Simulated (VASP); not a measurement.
A run of VASP 6.6.1 is set up as follows.

The input INCAR:

```
SYSTEM = Si6As
ALGO = Normal
EDIFF = 1E-6
ENCUT = 500
GGA = PE
GGA_COMPAT = .FALSE.
ISIF = 2
ISMEAR = 0
LASPH = .TRUE.
LCHARG = .FALSE.
LREAL = .FALSE.
LWAVE = .FALSE.
NBANDS = 24
NELM = 120
PREC = Accurate
SIGMA = 0.2
```

KPOINTS

```
k-points
0
G
  4 4 4
  0 0 0
```

The input POSCAR:

```
Si6As
1.0
    0.0000000000      3.8848586169      3.8848586169
    3.8848586169      0.0000000000      3.8848586169
    3.8848586169      3.8848586169      0.0000000000
Si As
6 1
Direct
    0.5000000000      0.5000000000      0.0000000000
    0.5000000000      0.0000000000      0.5000000000
    0.0000000000      0.0000000000      0.5000000000
    0.0000000000      0.5000000000      0.0000000000
    0.0000000000      0.5000000000      0.5000000000
    0.5000000000      0.0000000000      0.0000000000
    0.0000000000      0.0000000000      0.0000000000
```

Potentials or basis: VASP PAW PBE potentials, release 64 (Si, As).

Command:

```bash
$ cat potpaw_PBE.64/Si/POTCAR potpaw_PBE.64/As/POTCAR > POTCAR
$ mpirun -np 1 vasp_std > vasp.out
```

Problem. What does it give for the band gap on the k mesh?

Solution. Zero (an odd number of electrons rules out a gap without spin polarisation).

Problem. Estimate the pressure.

Solution. 0.1 GPa.

Caveat: an odd number of electrons without spin polarisation forces a metal; a magnetic or distorted state may lie lower.

The PBE single point behind this (7 atoms in its input) needed 36 s of wall time on one MPI rank of Intel Xeon 8481C. The host was shared with other jobs, which can slow a run.
